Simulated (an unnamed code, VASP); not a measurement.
## One calculation of InAs, two programs

INCAR

```
SYSTEM = InAs
ALGO = Normal
EDIFF = 1E-6
ENCUT = 500
GGA_COMPAT = .FALSE.
ISIF = 2
ISMEAR = 0
LASPH = .TRUE.
LCHARG = .TRUE.
LELF = .TRUE.
LREAL = .FALSE.
LVHAR = .TRUE.
LWAVE = .FALSE.
NBANDS = 16
NELM = 120
PREC = Accurate
SIGMA = 0.15
```

KPOINTS

```
k-points
0
G
  14 14 14
  0 0 0
```

The input POSCAR:

```
InAs
1.0
    0.0000000000      2.8478678852      2.8478678852
    2.8478678852      0.0000000000      2.8478678852
    2.8478678852      2.8478678852      0.0000000000
In As
1 1
Direct
    0.4776364237      0.5223635763      0.5223635763
    0.0342723764     -0.0342723764     -0.0342723764
```

Input for the unnamed code:

```yaml
crystal:
  lattice:
    - [0.0, 2.8478678852, 2.8478678852]
    - [2.8478678852, 0.0, 2.8478678852]
    - [2.8478678852, 2.8478678852, 0.0]
  atoms:
    - { symbol: In, position: [0.4776364237, 0.5223635763, 0.5223635763] }
    - { symbol: As, position: [0.0342723764, -0.0342723764, -0.0342723764] }
basis:
  ecutwfc: 420
kpoints:
  mp_grid: { grid: [14, 14, 14] }
hamiltonian:
  xc: lda
  pseudopotentials: { kind: paw, paw: { folder: soft_1 } }
scf:
  occupations: { method: gaussian, width: 0.15 }
output:
  forces: true
  stress: true
  eigenvalues: true
```

Change from the starting cell: mode 4 frozen in at -0.192 Å, equal normal strain along x, y and z +0.0167.

Alike in both runs: task single point; functional LDA; k mesh 14 × 14 × 14; occupations gaussian, width 0.15 eV; no spin polarisation.

|  | VASP | unnamed code |
| --- | --- | --- |
| version | VASP 6.6.1 | unnamed code |
| potentials or method | VASP PAW LDA potentials, release 64 (In_d, As), cutoff 500 eV | scalar-relativistic, plane waves, PAW |
| valence electrons in the cell | 18 | 28 |

```csv
,VASP,unnamed code,unnamed code less VASP
gap on the k mesh at the Fermi level (eV),none,none,-
pressure (GPa),-0.6,-0.8,-0.24
"traceless stress, the component that is largest in VASP (GPa)",7.41,7.36,-0.055
rms of the force components (eV/Å),0.646,0.635,-0.0113
```

LDA's correlation is that of Perdew and Zunger in VASP and of Perdew and Wang (1992) in the unnamed code. Atom by atom the forces differ by 0.011 eV/Å (rms over components). A gap of «none» marks a metal or a gap that the smearing closes. VASP's potentials hold 18 valence electrons a cell and the unnamed code's 28, so a difference there can come from the potentials and not from the codes.

Cost of the runs:

- unnamed code: 34 s of wall time on 1 thread of an Arm Neoverse N1, started by `dft run input.yaml --threads 1 --pin off --max-ram 2048MiB --backend cpu --events-out ev --progress --plain --runs-dir out`.

Each run was timed once on a host shared with other jobs, which can slow it. A run may also have computed things that aren't shown. The unnamed code was a development build. These times show the scale of the cost.
